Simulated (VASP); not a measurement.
C, 2 atoms in the cell. The structure is monoclinic, space group C2/m (No. 12). Conventional cell: a = 4.269 Å, b = 2.465 Å, c = 3.650 Å, α = 90.00°, β = 112.95°, γ = 90.00°. Within 1.8 Å of C (site symmetry m) lie 3 C at 1.37 to 1.54 Å.  This cell differs from its parent crystal: atoms displaced along a vibrational mode.

* Program: VASP 6.6.1
* Task: single point
* Functional: PBE
* Dispersion: D3(BJ)
* Potentials or basis: VASP PAW PBE potentials, release 64 (C)
* Cutoff: 520 eV
* k mesh: 15 × 15 × 15
* Occupations: gaussian, width 0.05 eV
* Spin: no spin polarisation
* Dipole correction: no
* Further INCAR settings: ALGO = Normal; EDIFF = 1e-06; NBANDS = 11

Potentials or basis: VASP PAW PBE potentials, release 64 (C).

The run is started by

```bash
$ cat potpaw_PBE.64/C/POTCAR > POTCAR
$ mpirun -np 1 vasp_std > vasp.out
```

Hardware: 1 thread of Intel(R) Xeon(R) 6975P-C (Granite Rapids) (shared host).

Problem. How long does it take, and how much memory?

Solution. It took 99 s on 1 thread of Intel(R) Xeon(R) 6975P-C (Granite Rapids), with other jobs on the host, peak memory 0.27 GiB. Counts: scf iterations 12, k points 904.
